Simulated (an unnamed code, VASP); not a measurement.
## One calculation of Al2O3, two programs

```
CELL_PARAMETERS angstrom
2.84423 -0.00658 -0.00091
-1.42780 2.46878 0.00076
-0.00294 0.00115 9.25755
ATOMIC_POSITIONS crystal
Al 0.01757 0.02293 0.14741
Al 0.00164 0.99529 0.85191
O 0.34893 0.68812 0.21831
O 0.66944 0.34121 0.99978
O 0.33395 0.66284 0.78077
```

Alike in both runs: task single point; functional LDA; k mesh 3 × 3 × 1; no spin polarisation.

|  | VASP | unnamed code |
| --- | --- | --- |
| version | VASP 6.6.1 | unnamed code |
| potentials or method | VASP PAW LDA potentials, release 64 (Al, O), cutoff 520 eV | plane waves, PAW |
| occupations | gaussian, width 0.01 eV | fixed |
| valence electrons in the cell | 24 | 24 |

VASP gave:

* pressure (GPa): 0.8
* traceless stress, the component that is largest in VASP (GPa): -0.41
* rms of the force components (eV/Å): 0.025

Problem. What did the unnamed code give for the same quantities?

Solution. Pressure (GPa): 0.0; traceless stress, the component that is largest in VASP (GPa): 0.18; rms of the force components (eV/Å): 0.014.

LDA's correlation is that of Perdew and Zunger in VASP and of Perdew and Wang (1992) in the unnamed code. Atom by atom the forces differ by 0.014 eV/Å (rms over components). The unnamed code's warnings: stress scf threshold loose.

The k mesh is coarse, so the values compare programs but aren't converged.
